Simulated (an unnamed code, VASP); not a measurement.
**Two plane-wave programs on LiF**

Contents of INCAR:

```
SYSTEM = LiF
PREC = Accurate ; ENCUT = 520
EDIFF = 1E-7 ; ISMEAR = -1
SIGMA = 0.05 ; LREAL = .False.
LASPH = .True. ; NELM = 100
ALGO = Normal ; ISIF = 2
LWAVE = .False. ; LCHARG = .False.
GGA = PE ; NBANDS = 18
```

The input KPOINTS:

```
Automatic mesh
0
Gamma
  10 10 6
  0 0 0
```

POSCAR

```
LiF
1.0
    3.1209734866      0.0000000000      0.0000000000
   -1.5604867432      2.7028423239      0.0000000000
    0.0000000000      0.0000000000      4.9016097731
F Li
2 2
Direct
    0.6666666667      0.3333333333      0.4938437400
    0.3333333333      0.6666666667      0.9938437400
    0.6666666667      0.3333333333      0.8811542600
    0.3333333333      0.6666666667      0.3811542600
```

Contents of input.yaml:

```yaml
crystal:
  lattice:
    - [3.1209734866, 0.0, 0.0]
    - [-1.5604867432, 2.7028423239, 0.0]
    - [0.0, 0.0, 4.9016097731]
  atoms:
    - { symbol: F, position: [0.6666666667, 0.3333333333, 0.49384374] }
    - { symbol: F, position: [0.3333333333, 0.6666666667, 0.99384374] }
    - { symbol: Li, position: [0.6666666667, 0.3333333333, 0.88115426] }
    - { symbol: Li, position: [0.3333333333, 0.6666666667, 0.38115426] }
hamiltonian:
  xc: pbe
  pseudopotentials: { kind: paw }
kpoints:
  mp_grid: { grid: [10, 10, 6] }
scf:
  occupations: { method: fermi_dirac, width: 0.05 }
output:
  forces: true
  stress: true
  eigenvalues: true
  write_density: true
  write_potential: true
  elf: true
  volumetric_format: npy
```

Alike in both runs: task single point; functional PBE; k mesh 10 × 10 × 6; occupations fermi-dirac, width 0.05 eV; no spin polarisation.

```csv
,VASP,unnamed code
version,VASP 6.6.1,unnamed code
potentials or method,"VASP PAW PBE potentials, release 64 (F, Li_sv)",unnamed-code PAW
plane-wave cutoff (eV),520,420
valence electrons in the cell,20,20
```

```tsv
	VASP	unnamed code	unnamed code less VASP
gap on the k mesh at the Fermi level (eV)	7.60	7.61	+0.011
least direct gap on the mesh (eV)	7.60	7.61	+0.011
rms of the force components (eV/Å)	0.005	0.005	-0.0006
```

Atom by atom the forces differ by 0.001 eV/Å (rms over components).

Noted on VASP's run: the cutoff is under 1.25 times that of the potentials, so the pressure is a little rough.

How long it took:

|  | VASP | unnamed code |
| --- | --- | --- |
| wall time | not given | 1.5 s |
| run on | 1 core | 2 threads |
| processor | Intel Xeon Platinum 8259CL (Skylake/Cascade Lake) | Arm Neoverse V2 |
| launch command | `mpirun -np 1 vasp_std > vasp.out` | `dft run input.yaml --threads 2 --pin off --max-ram 5120MiB --backend cpu --events-out ev --progress --plain --runs-dir out` |

Each time is that of a single run on a shared host, so it is rough. A run may also have computed things that aren't shown. The unnamed code was a development build. These times show the scale of the cost.
